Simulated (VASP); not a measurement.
Wanted: the native input for a VASP 6.6.1 run.

```
Task                   : relaxation of cell and atoms
Functional             : PBE
Potentials or basis    : VASP PAW PBE potentials, release 64 (Pb_d)
Cutoff                 : 600 eV
k mesh                 : 13 × 13 × 13
Occupations            : fermi-dirac, width 0.05 eV
Spin                   : no spin polarisation
Target pressure        : 0.25 GPa
Dipole correction      : no
Further INCAR settings : ALGO = Normal; EDIFF = 1e-07; IBRION = 2; EDIFFG = -0.005; NSW = 32; ISIF = 3
```

The structure of Pb lies in POSCAR:

```
Pb
1.0
   -3.1425706940      3.1425706940      1.6753043400
    3.1425706940     -3.1425706940      1.6753043400
    3.1425706940      3.1425706940     -1.6753043400
Pb
2
Direct
   -0.3750000000     -0.1250000000     -0.2500000000
    0.3750000000      0.1250000000      0.2500000000
```

One way to write it, as run:

INCAR

```
SYSTEM = Pb
  PREC = Accurate
  ENCUT = 600
  EDIFF = 1E-7
  ISMEAR = -1
  SIGMA = 0.05
  LREAL = .False.
  LASPH = .True.
  NELM = 60
  ALGO = Normal
  ISIF = 3
  LWAVE = .False.
  LCHARG = .False.
  GGA = PE
  IBRION = 2
  NSW = 32
  EDIFFG = -0.005
  PSTRESS = 2.5
```

KPOINTS

```
regular mesh
0
Gamma
  13 13 13
  0 0 0
```

Potentials or basis: VASP PAW PBE potentials, release 64 (Pb_d).

The run is started by

```bash
$ cat potpaw_PBE.64/Pb_d/POTCAR > POTCAR
$ mpirun -np 1 vasp_std > vasp.out
```

It gave:

```
Pressure after relaxing : 0.3 GPa
Band gap on the k mesh  : zero (bands 14 and 15 overlap by 2.99 eV)
```

Caveat: the cell is relaxed towards a set pressure, so the run minimises the enthalpy, not the energy; spin-orbit coupling is left out, which moves the levels of the heavy elements.

Wall time 2.9 min on 1 thread of Intel(R) Xeon(R) Platinum 8488C (Sapphire Rapids), with other jobs on the host, peak memory 0.41 GiB.
